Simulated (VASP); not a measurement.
# Cu (Fm-3m) in VASP: further runs

Cu is run at these levels: r2SCAN+rVV10, LDA, r2SCAN; tasks: relaxation of cell and atoms, single point.

All numbers are computed with VASP 6.6.1; they aren't measurements. Logs are shortened: lines on timing, memory, paths and dates and some standing lists are left out, and cuts for length are marked.

### Step 1. The cell of the first run

The structure is cubic, space group Fm-3m (No. 225). Conventional cell: a = 3.615 Å, b = 3.615 Å, c = 3.615 Å, α = 90.00°, β = 90.00°, γ = 90.00°. Cu (site symmetry m-3m) has 12 Cu at 2.56 Å within 3.4 Å.

### Step 2. Relaxation of cell and atoms, r2SCAN+rVV10

POSCAR reads:

```
Cu
1.0
    0.0000000000      1.8075000000      1.8075000000
    1.8075000000      0.0000000000      1.8075000000
    1.8075000000      1.8075000000      0.0000000000
Cu
1
Direct
    0.0000000000      0.0000000000      0.0000000000
```

INCAR.step1 reads:

```
PREC = Accurate
ENCUT = 660
ISMEAR = 1
SIGMA = 0.05
LREAL = F
LASPH = T
NELM = 120
GGA = PE
ALGO = Normal
EDIFF = 1E-5
LWAVE = T
LCHARG = F
GGA_COMPAT = F
IBRION = 2
ISIF = 3
EDIFFG = -0.005
NELMIN = 4
NSW = 100
```

INCAR.step2 reads:

```
PREC = Accurate
ENCUT = 660
EDIFF = 1E-7
ISMEAR = 1
SIGMA = 0.05
LREAL = F
LASPH = T
NELM = 120
ALGO = Normal
ISIF = 3
LWAVE = F
LCHARG = F
METAGGA = R2SCAN
LMIXTAU = T
LUSE_VDW = T
IVDW_NL = 2
BPARAM = 11.95
CPARAM = 0.0093
IBRION = 2
NSW = 50
EDIFFG = -0.01
ISTART = 1
GGA_COMPAT = F
NELMIN = 4
```

KPOINTS reads:

```
regular mesh
0
Gamma
  16 16 16
```

Potentials or basis: VASP PAW PBE potentials, release 64 (Cu).

The run is started by

```bash
$ cat potpaw_PBE.64/Cu/POTCAR > POTCAR
$ cp INCAR.step1 INCAR
$ mpirun -np 1 vasp_std > vasp.out
$ cp INCAR.step2 INCAR
$ mpirun -np 1 vasp_std > vasp.out
```

OUTCAR:

```text
PREC = Accurate
   ENCUT = 660
   EDIFF = 1E-7
   ISMEAR = 1
   LREAL = F
   LASPH = T
   NELM = 120
   ISIF = 3
   METAGGA = R2SCAN
   IVDW_NL = 2
   BPARAM = 11.95
   IBRION = 2
   NSW = 50
   EDIFFG = -0.01
   ISTART = 1
   NELMIN = 4

 ion  position               nearest neighbor table
   1  0.000  0.000  0.000-

  LATTYP: Found a face centered cubic cell.
 ALAT       =     3.6150000000

  Lattice vectors:

 A1 = (   0.0000000000,   1.8075000000,   1.8075000000)
 A2 = (   1.8075000000,   0.0000000000,   1.8075000000)
 A3 = (   1.8075000000,   1.8075000000,   0.0000000000)

Analysis of symmetry for initial positions (statically):
=====================================================================
 Subroutine PRICEL returns:
 Original cell was already a primitive cell.

 Routine SETGRP: Setting up the symmetry group for a
 face centered cubic supercell.

 Subroutine GETGRP returns: Found 48 space group operations
 (whereof 48 operations were pure point group operations)
 out of a pool of 48 trial point group operations.

The static configuration has the point symmetry O_h .

Analysis of symmetry for dynamics (positions and initial velocities):
=====================================================================
 Subroutine PRICEL returns:
 Original cell was already a primitive cell.

 Routine SETGRP: Setting up the symmetry group for a
 face centered cubic supercell.

 Subroutine GETGRP returns: Found 48 space group operations
 (whereof 48 operations were pure point group operations)
 out of a pool of 48 trial point group operations.

The dynamic configuration has the point symmetry O_h .

 Subroutine INISYM returns: Found 48 space group operations
 (whereof 48 operations are pure point group operations),
 and found     1 'primitive' translations

----------------------------------------------------------------------------------------

                                     Primitive cell

  volume of cell :      11.8104

  direct lattice vectors                    reciprocal lattice vectors
     0.000000000  1.807500000  1.807500000    -0.276625173  0.276625173  0.276625173
     1.807500000  0.000000000  1.807500000     0.276625173 -0.276625173  0.276625173
     1.807500000  1.807500000  0.000000000     0.276625173  0.276625173 -0.276625173

  length of vectors
     2.556191014  2.556191014  2.556191014     0.479128854  0.479128854  0.479128854

  position of ions in fractional coordinates (direct lattice)
     0.000000000  0.000000000  0.000000000

  ion indices of the primitive-cell ions
   primitive index   ion index
                 1           1

----------------------------------------------------------------------------------------

 KPOINTS: regular mesh

Automatic generation of k-mesh.
 Grid dimensions read from file:
 generate k-points for:   16   16   16

 Generating k-lattice:

  Cartesian coordinates                     Fractional coordinates (reciprocal lattice)
    -0.017289073  0.017289073  0.017289073     0.062500000  0.000000000  0.000000000
     0.017289073 -0.017289073  0.017289073     0.000000000  0.062500000  0.000000000
     0.017289073  0.017289073 -0.017289073     0.000000000  0.000000000  0.062500000

  Length of vectors
     0.029945553  0.029945553  0.029945553

  Shift w.r.t. Gamma in fractional coordinates (k-lattice)
     0.000000000  0.000000000  0.000000000

 Subroutine IBZKPT returns following result:
 ===========================================

 Found    145 irreducible k-points:

 Following reciprocal coordinates:
            Coordinates               Weight
  0.000000  0.000000  0.000000      1.000000
  0.062500  0.000000  0.000000      8.000000
  0.125000  0.000000  0.000000      8.000000
  0.187500  0.000000  0.000000      8.000000
  0.250000  0.000000  0.000000      8.000000
  0.312500  0.000000  0.000000      8.000000
[... 16 lines left out ...]
 -0.125000  0.062500  0.000000     24.000000
 -0.062500  0.062500  0.000000     12.000000
 [... further k-points ...]
   k-points           NKPTS =    145   k-points in BZ     NKDIM =    145   number of bands    NBANDS=      9
   number of dos      NEDOS =    301   number of ions     NIONS =      1
   total plane-waves  NPLWV =  13824
   dimension x,y,z NGX =    24 NGY =   24 NGZ =   24
   dimension x,y,z NGXF=    48 NGYF=   48 NGZF=   48
   ions per type =               1
   NGX,Y,Z   is equivalent  to a cutoff of  15.61, 15.61, 15.61 a.u.
   NGXF,Y,Z  is equivalent  to a cutoff of  31.22, 31.22, 31.22 a.u.
 SYSTEM =  unknown system
   PREC   = accura    normal or accurate (medium, high low for compatibility)
   ISTART =      1    job   : 0-new  1-cont  2-samecut
   ICHARG =      0    charge: 1-file 2-atom 10-const
   ISPIN  =      1    spin polarized calculation?
   LNONCOLLINEAR =      F non collinear calculations
   LSORBIT =      F    spin-orbit coupling
   LASPH  =      T    aspherical Exc in radial PAW
   ENCUT  =  660.0 eV  48.51 Ry    6.96 a.u.   5.35  5.35  5.35*2*pi/ulx,y,z
   NELM   =    120;   NELMIN=  4; NELMDL=  0     # of ELM steps
   EDIFF  = 0.1E-06   stopping-criterion for ELM
   LREAL  =      F    real-space projection
   EDIFFG = -.1E-01   stopping-criterion for IOM
   NSW    =     50    number of steps for IOM
   IBRION =      2    ionic relax: 0-MD 1-quasi-New 2-CG
   NFREE  =      1    steps in history (QN), initial steepest desc. (CG)
   ISIF   =      3    stress and relaxation
   ISYM   =      2    0-nonsym 1-usesym 2-fastsym
   POTIM  = 0.5000    time-step for ionic-motion
   TEBEG  =    0.0;   TEEND  =   0.0 temperature during run
   PSTRESS=    0.0 pullay stress
   NELECT =      11.0000    total number of electrons
   NUPDOWN=      -1.0000    fix difference up-down
   EMIN   =  10.00;   EMAX   =-10.00  energy-range for DOS
   EFERMI =   0.00;   METHOD = LEGACY
   ISMEAR =     1;   SIGMA  =   0.05  broadening in eV -4-tet -1-fermi 0-gaus
   EFERMI_NEDOS =   21; number of points for ismear=-14 and -15
   IALGO  =     38    algorithm
   IMIX   =      4    mixing-type and parameters
     AMIX     =   0.40;   BMIX     =  1.00
     AMIX_MAG =   1.60;   BMIX_MAG =  1.00
  volume/ion in A,a.u.               =      11.81        79.70
  Fermi-wavevector in a.u.,A,eV,Ry     =   1.598763  3.021224 34.777078  2.556043
  Thomas-Fermi vector in A             =   2.696162
   LORBIT       =      0    0 simple, 1 ext, 2 COOP (PROOUT), +10 PAW based schemes
   METAGGA = R2SCAN    functional components
   LHFCALC =     F    Hartree Fock is set to
   AEXX    =    0.0000 exact exchange contribution
   IVDW_NL    =     2    kernel type
   BPARAM     =11.9500
   IVDW    =     0    specifies the selected vdW correction
   LEPSILON=     F    determine dielectric tensor
   LRPA    =     F    only Hartree local field effects (RPA)
 conjugate gradient relaxation of ions
 non-spin polarized calculation
 Methfessel and Paxton  Order N= 1 SIGMA  =   0.05
  energy-cutoff  :      660.00
  volume of cell :       11.81
 maximum number of plane-waves:       469
 NGX is ok and might be reduce to    24

--------------------------------------- Ionic step        1  -------------------------------------------

 number of electron      10.9999997 magnetization

 Free energy of the ion-electron system (eV)
  ---------------------------------------------------
  ext. energy  EPLUGINS =         0.00000000
  ---------------------------------------------------
  free energy    TOTEN  =       -10.52923760 eV

  energy without entropy =      -10.52920572  energy(sigma->0) =      -10.52922697

------------------------ aborting loop because EDIFF is reached ----------------------------------------

  FORCE on cell =-STRESS in cart. coord.  units (eV):
  Direction    XX          YY          ZZ          XY          YZ          ZX
  --------------------------------------------------------------------------------------
  -------------------------------------------------------------------------------------
  Total       -0.4419885     -0.4419885     -0.4419885      0.0000000      0.0000000      0.0000000
  in kB      -59.9593112    -59.9593112    -59.9593112      0.0000000      0.0000000      0.0000000
  external PRESSURE =     -59.9593112 kB  Pullay stress =       0.0000000 kB
[... 55 lines left out ...]
  energy  without entropy=      -10.5337741376  energy(sigma->0) =      -10.53381664

--------------------------------------- Ionic step        3  -------------------------------------------

 number of electron      11.0000001 magnetization

 Free energy of the ion-electron system (eV)
  ---------------------------------------------------
  ext. energy  EPLUGINS =         0.00000000
  ---------------------------------------------------
  free energy    TOTEN  =       -10.53790783 eV

  energy without entropy =      -10.53786330  energy(sigma->0) =      -10.53789298

 E-fermi :   7.8176     XC(G=0): -14.0330

 val. band max:        7.8078256574   @ k =   0.5000   0.1875   0.0625
 cond. band min:       7.8900519276   @ k =   0.5000   0.3125   0.1250
 fundamental gap:      0.0822262702
 Fermi energy:         7.8175624644

 k-point     1 :       0.0000    0.0000    0.0000
  band No.  band energies     occupation
      1      -2.1285      2.00000
      2       4.6115      2.00000
      3       4.6115      2.00000
      4       4.6115      2.00000
      5       5.4793      2.00000
      6       5.4793      2.00000
      7      31.5537      0.00000
      8      34.8963      0.00000
      9      34.8963      0.00000
[... 265 lines left out ...]
 k-point    24 :      -0.0625    0.0625    0.0000
  band No.  band energies     occupation
      1      -1.7254      2.00000
      2       4.5165      2.00000
      3       4.6825      2.00000
      4       4.6966      2.00000
      5       5.4109      2.00000
      6       5.4937      2.00000
      7      29.6694      0.00000
      8      31.1066      0.00000
      9      33.7318      0.00000

 [... further k-points ...]

------------------------ aborting loop because EDIFF is reached ----------------------------------------

  FORCE on cell =-STRESS in cart. coord.  units (eV):
  Direction    XX          YY          ZZ          XY          YZ          ZX
  --------------------------------------------------------------------------------------
  -------------------------------------------------------------------------------------
  Total        0.0004151      0.0004151      0.0004151     -0.0000000     -0.0000000      0.0000000
  in kB        0.0585223      0.0585223      0.0585223     -0.0000000     -0.0000000      0.0000000
  external PRESSURE =       0.0585223 kB  Pullay stress =       0.0000000 kB
[... 16 lines left out ...]
  FREE ENERGIE OF THE ION-ELECTRON SYSTEM (eV)
  ---------------------------------------------------
  free  energy   TOTEN  =       -10.5379078258 eV

  energy  without entropy=      -10.5378632970  energy(sigma->0) =      -10.53789298

 reached required accuracy - stopping structural energy minimisation
```

Run time: 4.4 min. Hardware: 1 thread of Intel Xeon 8481C, shared host; peak memory 0.24 GiB.

Results:

```yaml
Free_energy: -10.5379 eV
Relaxed_volume: 11.36 Å³/atom
Relaxed_cell: a = 2.524 Å, b = 2.524 Å, c = 2.524 Å, α = 60.00°, β = 60.00°, γ = 60.00°
Space_group_after_relaxing_to_0.1_Å: Fm-3m (No. 225)
Energy_gained_by_relaxing: 8.7 meV/atom
Ionic_steps: 3
Pressure_after_relaxing: 0.0 GPa
Band_gap_on_the_k_mesh: zero (an odd number of electrons rules out a gap without spin polarisation)
```

The path:
| step | energy change (eV) | largest force (eV/Å) | pressure (GPa) | volume (Å³) |
| --- | --- | --- | --- | --- |
| 1 | 0.0000 | 0.0000 | -6.00 | 11.81 |
| 2 | -0.0046 | 0.0000 | 4.51 | 11.07 |
| 3 | -0.0087 | 0.0000 | 0.01 | 11.36 |

Final structure:
```cif
data_structure
_symmetry_space_group_name_H-M 'P 1'
_symmetry_Int_Tables_number 1
_cell_length_a 2.5235
_cell_length_b 2.5235
_cell_length_c 2.5235
_cell_angle_alpha 60.000
_cell_angle_beta 60.000
_cell_angle_gamma 60.000
_cell_volume 11.36
loop_
_atom_site_label
_atom_site_type_symbol
_atom_site_fract_x
_atom_site_fract_y
_atom_site_fract_z
_atom_site_occupancy
Cu1 Cu 0.00000 0.00000 0.00000 1
```

Caveat: the PAW data sets were made with another functional, which shifts forces and pressure a little.

[end of part 1 of 2]

The gap in the log of VASP goes by the Fermi energy; the results here count the filled bands.